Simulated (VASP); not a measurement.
Crystal: YbB2.

```
CELL_PARAMETERS angstrom
3.25030 0.00000 0.00000
-1.62515 2.81484 0.00000
0.00000 0.00000 3.73150
ATOMIC_POSITIONS crystal
Yb 0.00000 0.00000 0.00000
B 0.66667 0.33333 0.50000
B 0.33333 0.66667 0.50000
```

Base run:

```yaml
Program: VASP 6.6.1
Functional: PBE
Potentials_or_basis: VASP PAW PBE potentials, release 64 (Yb, B)
Cutoff: 520 eV
k_mesh: 8 × 8 × 6
Occupations: gaussian, width 0.1 eV
Spin: collinear spin, ferromagnetic start
Starting_moments: "[1.0, 0.0, 0.0] μB"
```

Its results: pressure 2.7 GPa; net moment -0.01 μB per cell.

Question: The run is repeated on the same cell with these changes: further incar settings from ALGO = Normal; EDIFF = 1e-07; NBANDS = 26 to ALGO = Normal; EDIFF = 1e-06; NBANDS = 26. What comes out?

Answer: Pressure 3.3 GPa; net moment -0.05 μB per cell; site moments Yb -0.04; B -0.00 μB.

Caveats: the stress differs along the axes, from -0 to 8 GPa (at least some runs); the stress differs along the axes, from 0 to 9 GPa (at least some runs).

Run times: of two timed runs behind this (PBE single point; inputs of 3 atoms), the shorter needed 97 s of wall time and the longer 1.9 min, on one MPI rank of Intel Xeon 6975P-C (Granite Rapids). Launch command: `mpirun -np 1 vasp_std > vasp.out`. The hosts were shared with other jobs, which can slow a run.
